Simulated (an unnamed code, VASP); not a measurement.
One calculation of Ta, two programs

Contents of INCAR:

```
SYSTEM = Ta
  PREC = Accurate
  ENCUT = 500
  EDIFF = 1E-6
  ISMEAR = -1
  SIGMA = 0.05
  LREAL = .FALSE.
  LASPH = .TRUE.
  NELM = 120
  ALGO = Normal
  ISIF = 2
  LWAVE = .FALSE.
  LCHARG = .TRUE.
  GGA = PE
  LELF = .TRUE.
  LVHAR = .TRUE.
  NBANDS = 18
  GGA_COMPAT = .FALSE.
```

The input KPOINTS:

```
regular mesh
0
G
  16 16 8
  0 0 0
```

The input POSCAR:

```
Ta
1.0
    1.4508462525     -2.5129394233      0.0000000000
    1.4508462525      2.5129394233      0.0000000000
    0.0000000000      0.0000000000      5.1396010405
Ta
2
Direct
    0.6666666670      0.3333333330      0.2500000000
    0.3333333330      0.6666666670      0.7500000000
```

Input for the unnamed code:

```yaml
crystal:
  lattice:
    - [1.4508462525, -2.5129394233, 0.0]
    - [1.4508462525, 2.5129394233, 0.0]
    - [0.0, 0.0, 5.1396010405]
  atoms:
    - { symbol: Ta, position: [0.666666667, 0.333333333, 0.25] }
    - { symbol: Ta, position: [0.333333333, 0.666666667, 0.75] }
kpoints:
  mp_grid: { grid: [16, 16, 8] }
scf:
  occupations: { method: fermi_dirac, width: 0.05 }
hamiltonian:
  xc: pbe
  pseudopotentials: { kind: paw }
output:
  forces: true
  stress: true
  eigenvalues: true
  write_density: true
  write_potential: true
  elf: true
  volumetric_format: npy
```

Alike in both runs: task single point; functional PBE; k mesh 16 × 16 × 8; occupations fermi-dirac, width 0.05 eV; no spin polarisation.

|  | VASP | unnamed code |
| --- | --- | --- |
| version | VASP 6.6.1 | unnamed code |
| potentials or method | VASP PAW PBE potentials, release 64 (Ta_pv) | PAW with the unnamed code's default frozen-core files, scalar-relativistic |
| plane-wave cutoff (eV) | 500 | 420 |
| valence electrons in the cell | 22 | 26 |

|  | VASP | unnamed code | unnamed code less VASP |
| --- | --- | --- | --- |
| pressure (GPa) | 0.1 | 0.0 | -0.06 |
| traceless stress, the component that is largest in VASP (GPa) | -0.13 | -0.14 | -0.011 |

VASP's potentials hold 22 valence electrons a cell and the unnamed code's 26, so a difference there can come from the potentials and not from the codes.

Spin-orbit coupling is off throughout.

Run times:

- unnamed code: 2.5 s of wall time on 2 threads of an Arm Neoverse V2, started by `dft run input.yaml --threads 2 --pin off --max-ram 4096MiB --backend cpu --events-out ev --progress --plain --runs-dir out`.

Each time is that of a single run on a host shared with other jobs, which can slow it. A run may also have computed things that aren't shown. The unnamed code was a development build. These times show the scale of the cost.
